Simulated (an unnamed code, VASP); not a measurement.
In in VASP and in the unnamed code

```
In
1.0
    -1.58709    1.58709    2.44327
     1.58709   -1.58709    2.44327
     1.58709    1.58709   -2.44327
In
1
Direct
  0.00000 0.00000 0.00000
```

Alike in both runs: functional LDA; k mesh 22 × 22 × 22; occupations fermi-dirac, width 0.05 eV; no spin polarisation.

The unnamed code relaxed the structure, and its values are those at the end. VASP's run is a single point on that final structure, the one shown.

```csv
,VASP,unnamed code
version,VASP 6.6.1,unnamed code
potentials or method,"VASP PAW LDA potentials, release 64 (In_d)","PAW with the unnamed code's default frozen-core files, scalar-relativistic"
plane-wave cutoff (eV),500,420
valence electrons in the cell,13,13
```

```csv
,VASP,unnamed code,unnamed code less VASP
pressure (GPa),0.0,0.0,-0.04
```

LDA's correlation is that of Perdew and Zunger in VASP and of Perdew and Wang (1992) in the unnamed code.

Cost of the runs:

- unnamed code: 31 s of wall time on 1 thread of an Intel Xeon 6975P-C (Granite Rapids), started by `dft run input.yaml --threads 1 --pin off --max-ram 3072MiB --backend cpu --events-out ev --progress --plain --runs-dir out`.

Each time is that of a single run on a shared host, so it is rough. The unnamed code's time covers its whole relaxation, of 6 steps. The unnamed code was a development build.
